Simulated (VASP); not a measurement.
**TaTeS: single point with PBE+D3(BJ)**

The system is TaTeS, a slab with vacuum.

```
CELL_PARAMETERS angstrom
3.41619 0.00000 0.00000
-1.70809 2.95850 0.00000
0.00000 0.00000 32.00000
ATOMIC_POSITIONS crystal
Ta 0.00000 0.00000 0.50546
S 0.33333 0.66667 0.55087
Te 0.33333 0.66667 0.44368
```

This cell differs from its parent crystal: biaxial strain -0.020, then relaxed in part.

| Quantity | Value |
| --- | --- |
| Program | VASP 6.6.1 |
| Task | single point |
| Functional | PBE |
| Dispersion | D3(BJ) |
| Potentials or basis | VASP PAW PBE potentials, release 64 (Ta_pv, S, Te) |
| Cutoff | 400 eV |
| k mesh | 15 × 15 × 1 |
| Occupations | gaussian, width 0.1 eV |
| Spin | no spin polarisation |
| Dipole correction | yes |
| Further INCAR settings | ALGO = Normal; EDIFF = 1e-06; NBANDS = 18; NELMDL = -8 |

```yaml
Largest_force: 0.020 eV/Å
Band_gap_on_the_k_mesh: zero (an odd number of electrons rules out a gap without spin polarisation)
Dispersion_energy_per_atom: -0.339 eV
```

Forces on the atoms (eV/Å):
```
Ta   0.000  0.000  0.008
S    0.000  0.000  0.012
Te   0.000  0.000 -0.020
```

Levels at points of the mesh, in eV from the Fermi level:
```
           k point  band 9  band 10  band 11  band 12  band 13  band 14
(0.00, 0.00, 0.00)   -2.44    -0.19    -0.19     0.71     3.18     3.18
```

Wall time 3.8 min on 1 thread of Intel Xeon 8259CL, with other jobs on the host, peak memory 0.42 GiB.

Caveat: the cell differs from its parent crystal (biaxial strain -0.020, then relaxed in part); spin-orbit coupling is left out, which moves the levels of the heavy elements; an odd number of electrons without spin polarisation forces a metal; a magnetic or distorted state may lie lower.
